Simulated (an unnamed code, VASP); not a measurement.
One calculation of Rb, two programs

```
Rb
1.0
     0.00000    4.89919    4.89919
     4.89919    0.00000    4.89919
     4.89919    4.89919    0.00000
Rb
2
Direct
  0.12500 0.12500 0.12500
  0.87500 0.87500 0.87500
```

Alike in both runs: task relaxation of cell and atoms; functional revPBE; k mesh 6 × 6 × 6; occupations fermi-dirac, width 0.1 eV; no spin polarisation.

|  | VASP | unnamed code |
| --- | --- | --- |
| version | VASP 6.6.1 | unnamed code |
| potentials or method | VASP PAW PBE potentials, release 64 (Rb_sv) | plane waves (420 eV) with PAW, scalar-relativistic |
| plane-wave cutoff (eV) | 600 | 420 |
| valence electrons in the cell | 18 | 18 |

The unnamed code gave:

| Quantity | Value |
| --- | --- |
| relaxed volume (Å³/atom) | 156.55 |
| relaxed length of the cell vector where the two differ most in proportion (Å) | 7.622 |

Problem. What did VASP give for the same quantities?

Solution. Relaxed volume (Å³/atom): 157.66; relaxed length of the cell vector where the two differ most in proportion (Å): 7.640.

VASP's potentials were made for PBE, not for revPBE.

Noted on VASP's run: the volume moved by over 15 %.
